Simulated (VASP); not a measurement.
# TiN (Fm-3m) in VASP: single point with r2SCAN

Aim: the single point of TiN with r2SCAN.

Everything below comes from runs of VASP 6.6.1. Logs are shortened: lines on timing, memory, paths and dates and some standing lists are left out, and cuts for length are marked.

### Step 1. The cell of the first run

It takes space group Fm-3m (No. 225, cubic). Conventional cell: a = 4.204 Å, b = 4.204 Å, c = 4.204 Å, α = 90.00°, β = 90.00°, γ = 90.00°. Ti (site symmetry m-3m) has 6 N at 2.10 Å within 2.8 Å. N (site symmetry m-3m) has 6 Ti at 2.10 Å within 2.8 Å.

### Step 2. Single point, r2SCAN

The input, POSCAR:

```
TiN
1.0
    0.0000000000      2.1019666370      2.1019666370
    2.1019666370      0.0000000000      2.1019666370
    2.1019666370      2.1019666370      0.0000000000
Ti N
1 1
Direct
    0.0000000000      0.0000000000      0.0000000000
    0.5000000000      0.5000000000      0.5000000000
```

The input, INCAR.step1:

```
PREC = Accurate
ENCUT = 660
ISMEAR = 0
SIGMA = 0.1
LREAL = F
LASPH = T
NELM = 120
NBANDS = 16
GGA = PE
ALGO = Normal
EDIFF = 1E-5
LWAVE = T
LCHARG = F
GGA_COMPAT = F
```

The input, INCAR.step2:

```
PREC = Accurate
ENCUT = 660
EDIFF = 1E-6
ISMEAR = 0
SIGMA = 0.1
LREAL = F
LASPH = T
NELM = 120
ALGO = Normal
ISIF = 2
LWAVE = F
LCHARG = T
METAGGA = R2SCAN
LMIXTAU = T
LELF = T
LVHAR = T
NBANDS = 16
ISTART = 1
GGA_COMPAT = F
```

The input, KPOINTS:

```
regular mesh
0
Gamma
  18 18 18
```

Potentials or basis: VASP PAW PBE potentials, release 64 (Ti_sv, N).

On the command line:

```sh
$ cat potpaw_PBE.64/Ti_sv/POTCAR potpaw_PBE.64/N/POTCAR > POTCAR
$ cp INCAR.step1 INCAR
$ mpirun -np 1 vasp_std > vasp.out
$ cp INCAR.step2 INCAR
$ mpirun -np 1 vasp_std > vasp.out
```

OUTCAR:

```text
PREC = Accurate
   ENCUT = 660
   EDIFF = 1E-6
   ISMEAR = 0
   LREAL = F
   LASPH = T
   NELM = 120
   ISIF = 2
   METAGGA = R2SCAN
   ISTART = 1

 ion  position               nearest neighbor table
   1  0.000  0.000  0.000-   2 2.10   2 2.10   2 2.10   2 2.10   2 2.10   2 2.10
   2  0.500  0.500  0.500-   1 2.10   1 2.10   1 2.10   1 2.10   1 2.10   1 2.10

  LATTYP: Found a face centered cubic cell.
 ALAT       =     4.2039332740

  Lattice vectors:

 A1 = (   0.0000000000,   2.1019666370,   2.1019666370)
 A2 = (   2.1019666370,   0.0000000000,   2.1019666370)
 A3 = (   2.1019666370,   2.1019666370,   0.0000000000)

Analysis of symmetry for initial positions (statically):
=====================================================================
 Subroutine PRICEL returns:
 Original cell was already a primitive cell.

 Routine SETGRP: Setting up the symmetry group for a
 face centered cubic supercell.

 Subroutine GETGRP returns: Found 48 space group operations
 (whereof 48 operations were pure point group operations)
 out of a pool of 48 trial point group operations.

The static configuration has the point symmetry O_h .

Analysis of symmetry for dynamics (positions and initial velocities):
=====================================================================
 Subroutine PRICEL returns:
 Original cell was already a primitive cell.

 Routine SETGRP: Setting up the symmetry group for a
 face centered cubic supercell.

 Subroutine GETGRP returns: Found 48 space group operations
 (whereof 48 operations were pure point group operations)
 out of a pool of 48 trial point group operations.

The dynamic configuration has the point symmetry O_h .

 Subroutine INISYM returns: Found 48 space group operations
 (whereof 48 operations are pure point group operations),
 and found     1 'primitive' translations

----------------------------------------------------------------------------------------

                                     Primitive cell

  volume of cell :      18.5741

  direct lattice vectors                    reciprocal lattice vectors
     0.000000000  2.101966637  2.101966637    -0.237872472  0.237872472  0.237872472
     2.101966637  0.000000000  2.101966637     0.237872472 -0.237872472  0.237872472
     2.101966637  2.101966637  0.000000000     0.237872472  0.237872472 -0.237872472

  length of vectors
     2.972629726  2.972629726  2.972629726     0.412007207  0.412007207  0.412007207

  position of ions in fractional coordinates (direct lattice)
     0.000000000  0.000000000  0.000000000
     0.500000000  0.500000000  0.500000000

  ion indices of the primitive-cell ions
   primitive index   ion index
                 1           1
                 2           2

----------------------------------------------------------------------------------------

 KPOINTS: regular mesh

Automatic generation of k-mesh.
 Grid dimensions read from file:
 generate k-points for:   18   18   18

 Generating k-lattice:

  Cartesian coordinates                     Fractional coordinates (reciprocal lattice)
    -0.013215137  0.013215137  0.013215137     0.055555556  0.000000000  0.000000000
     0.013215137 -0.013215137  0.013215137     0.000000000  0.055555556  0.000000000
     0.013215137  0.013215137 -0.013215137     0.000000000  0.000000000  0.055555556

  Length of vectors
     0.022889289  0.022889289  0.022889289

  Shift w.r.t. Gamma in fractional coordinates (k-lattice)
     0.000000000  0.000000000  0.000000000

 Subroutine IBZKPT returns following result:
 ===========================================

 Found    195 irreducible k-points:

 Following reciprocal coordinates:
            Coordinates               Weight
  0.000000  0.000000  0.000000      1.000000
  0.055556  0.000000  0.000000      8.000000
  0.111111  0.000000  0.000000      8.000000
  0.166667  0.000000  0.000000      8.000000
  0.222222  0.000000  0.000000      8.000000
  0.277778  0.000000  0.000000      8.000000
[... 16 lines left out ...]
 -0.277778  0.055556  0.000000     24.000000
 -0.222222  0.055556  0.000000     24.000000
 [... further k-points ...]
   k-points           NKPTS =    195   k-points in BZ     NKDIM =    195   number of bands    NBANDS=     16
   number of dos      NEDOS =    301   number of ions     NIONS =      2
   total plane-waves  NPLWV =  21952
   dimension x,y,z NGX =    28 NGY =   28 NGZ =   28
   dimension x,y,z NGXF=    56 NGYF=   56 NGZF=   56
   ions per type =               1   1
   NGX,Y,Z   is equivalent  to a cutoff of  15.66, 15.66, 15.66 a.u.
   NGXF,Y,Z  is equivalent  to a cutoff of  31.32, 31.32, 31.32 a.u.
 SYSTEM =  unknown system
   PREC   = accura    normal or accurate (medium, high low for compatibility)
   ISTART =      1    job   : 0-new  1-cont  2-samecut
   ICHARG =      0    charge: 1-file 2-atom 10-const
   ISPIN  =      1    spin polarized calculation?
   LNONCOLLINEAR =      F non collinear calculations
   LSORBIT =      F    spin-orbit coupling
   LASPH  =      T    aspherical Exc in radial PAW
   ENCUT  =  660.0 eV  48.51 Ry    6.96 a.u.   6.23  6.23  6.23*2*pi/ulx,y,z
   NELM   =    120;   NELMIN=  2; NELMDL=  0     # of ELM steps
   EDIFF  = 0.1E-05   stopping-criterion for ELM
   LREAL  =      F    real-space projection
   EDIFFG = 0.1E-04   stopping-criterion for IOM
   NSW    =      0    number of steps for IOM
   IBRION =     -1    ionic relax: 0-MD 1-quasi-New 2-CG
   NFREE  =      0    steps in history (QN), initial steepest desc. (CG)
   ISIF   =      2    stress and relaxation
   ISYM   =      2    0-nonsym 1-usesym 2-fastsym
   POTIM  = 0.5000    time-step for ionic-motion
   TEBEG  =    0.0;   TEEND  =   0.0 temperature during run
   PSTRESS=    0.0 pullay stress
   NELECT =      17.0000    total number of electrons
   NUPDOWN=      -1.0000    fix difference up-down
   EMIN   =  10.00;   EMAX   =-10.00  energy-range for DOS
   EFERMI =   0.00;   METHOD = LEGACY
   ISMEAR =     0;   SIGMA  =   0.10  broadening in eV -4-tet -1-fermi 0-gaus
   EFERMI_NEDOS =   21; number of points for ismear=-14 and -15
   IALGO  =     38    algorithm
   IMIX   =      4    mixing-type and parameters
     AMIX     =   0.40;   BMIX     =  1.00
     AMIX_MAG =   1.60;   BMIX_MAG =  1.00
  volume/ion in A,a.u.               =       9.29        62.67
  Fermi-wavevector in a.u.,A,eV,Ry     =   1.589481  3.003683 34.374434  2.526450
  Thomas-Fermi vector in A             =   2.688324
   LORBIT       =      0    0 simple, 1 ext, 2 COOP (PROOUT), +10 PAW based schemes
   METAGGA = R2SCAN    functional components
   LHFCALC =     F    Hartree Fock is set to
   AEXX    =    0.0000 exact exchange contribution
   IVDW    =     0    specifies the selected vdW correction
   LEPSILON=     F    determine dielectric tensor
   LRPA    =     F    only Hartree local field effects (RPA)
 non-spin polarized calculation
 Gauss-broadening in eV      SIGMA  =   0.10
  energy-cutoff  :      660.00
  volume of cell :       18.57
 maximum number of plane-waves:       726
 NGX is ok and might be reduce to    28

 number of electron      17.0000000 magnetization

 Free energy of the ion-electron system (eV)
  ---------------------------------------------------
  ext. energy  EPLUGINS =         0.00000000
  ---------------------------------------------------
  free energy    TOTEN  =       -26.00456071 eV

  energy without entropy =      -26.00055942  energy(sigma->0) =      -26.00256006

 E-fermi :  12.0282     XC(G=0): -14.0430

 val. band max:       12.0190771220   @ k =   0.1111   0.0556   0.0000
 cond. band min:      12.0385590664   @ k =   0.4444   0.2222   0.1111
 fundamental gap:      0.0194819444
 Fermi energy:        12.0282214008

 k-point     1 :       0.0000    0.0000    0.0000
  band No.  band energies     occupation
      1     -48.3022      2.00000
      2     -23.2202      2.00000
      3     -23.2202      2.00000
      4     -23.2202      2.00000
      5      -6.4062      2.00000
      6       9.6000      2.00000
[... 8 lines left out ...]
     15      25.9854      0.00000
     16      32.6879      0.00000

 k-point     2 :       0.0556    0.0000    0.0000
  band No.  band energies     occupation
      1     -48.2989      2.00000
      2     -23.2435      2.00000
      3     -23.2220      2.00000
      4     -23.2220      2.00000
      5      -6.3426      2.00000
      6       9.2406      2.00000
[... 8 lines left out ...]
     15      26.0316      0.00000
     16      32.6080      0.00000

 k-point     3 :       0.1111    0.0000    0.0000
  band No.  band energies     occupation
      1     -48.2894      2.00000
      2     -23.3100      2.00000
      3     -23.2271      2.00000
      4     -23.2271      2.00000
      5      -6.1568      2.00000
      6       8.4387      2.00000
[... 8 lines left out ...]
     15      26.0955      0.00000
     16      32.3331      0.00000

 k-point     4 :       0.1667    0.0000    0.0000
  band No.  band energies     occupation
      1     -48.2747      2.00000
      2     -23.4105      2.00000
      3     -23.2349      2.00000
      4     -23.2349      2.00000
      5      -5.8637      2.00000
      6       7.4727      2.00000
[... 8 lines left out ...]
     15      26.0259      0.00000
     16      31.7897      0.00000
[... 324 lines left out ...]
 k-point    22 :      -0.3333    0.0556    0.0000
  band No.  band energies     occupation
      1     -48.2121      2.00000
      2     -23.8041      2.00000
      3     -23.2909      2.00000
      4     -23.2603      2.00000
      5      -4.4838      2.00000
      6       4.4126      2.00000
[... 8 lines left out ...]
     15      25.9941      0.00000
     16      28.3694      0.00000

 k-point    23 :      -0.2778    0.0556    0.0000
  band No.  band energies     occupation
      1     -48.2292      2.00000
      2     -23.6967      2.00000
      3     -23.2830      2.00000
      4     -23.2492      2.00000
      5      -4.8959      2.00000
      6       5.1762      2.00000
[... 8 lines left out ...]
     15      25.7071      0.00000
     16      29.1632      0.00000

 k-point    24 :      -0.2222    0.0556    0.0000
  band No.  band energies     occupation
      1     -48.2481      2.00000
      2     -23.5755      2.00000
      3     -23.2724      2.00000
      4     -23.2384      2.00000
      5      -5.3181      2.00000
      6       6.0515      2.00000
[... 8 lines left out ...]
     15      25.7477      0.00000
     16      30.0134      0.00000

 [... further k-points ...]

------------------------ aborting loop because EDIFF is reached ----------------------------------------

  FORCE on cell =-STRESS in cart. coord.  units (eV):
  Direction    XX          YY          ZZ          XY          YZ          ZX
  --------------------------------------------------------------------------------------
  -------------------------------------------------------------------------------------
  Total        0.9264422      0.9264422      0.9264422      0.0000000      0.0000000     -0.0000000
  in kB       79.9137440     79.9137440     79.9137440      0.0000000      0.0000000     -0.0000000
  external PRESSURE =      79.9137440 kB  Pullay stress =       0.0000000 kB

 VOLUME and BASIS-vectors are now :
 -----------------------------------------------------------------------------
  energy-cutoff  :      660.00
  volume of cell :       18.57
      direct lattice vectors                 reciprocal lattice vectors
     0.000000000  2.101966637  2.101966637    -0.237872472  0.237872472  0.237872472
     2.101966637  0.000000000  2.101966637     0.237872472 -0.237872472  0.237872472
     2.101966637  2.101966637  0.000000000     0.237872472  0.237872472 -0.237872472

 POSITION                                       TOTAL-FORCE (eV/Angst)
 -----------------------------------------------------------------------------------
      0.00000      0.00000      0.00000         0.000000     -0.000000      0.000000
      2.10197      2.10197      2.10197        -0.000000      0.000000     -0.000000
 -----------------------------------------------------------------------------------
    total drift:                                0.000000      0.000000      0.000000

  FREE ENERGIE OF THE ION-ELECTRON SYSTEM (eV)
  ---------------------------------------------------
  free  energy   TOTEN  =       -26.0045607052 eV

  energy  without entropy=      -26.0005594216  energy(sigma->0) =      -26.00256006
```

Wall time 6.1 min (1 thread of Intel Xeon (Emerald Rapids), shared host); peak memory 0.23 GiB.

Results:

| Property | Result |
| --- | --- |
| Free energy | -26.0046 eV |
| Pressure | 8.0 GPa |
| Band gap on the k mesh | zero (an odd number of electrons rules out a gap without spin polarisation) |

Caveat: the cell stands under pressure; the PAW data sets were made with another functional, which shifts forces and pressure a little; an odd number of electrons without spin polarisation forces a metal; a magnetic or distorted state may lie lower.
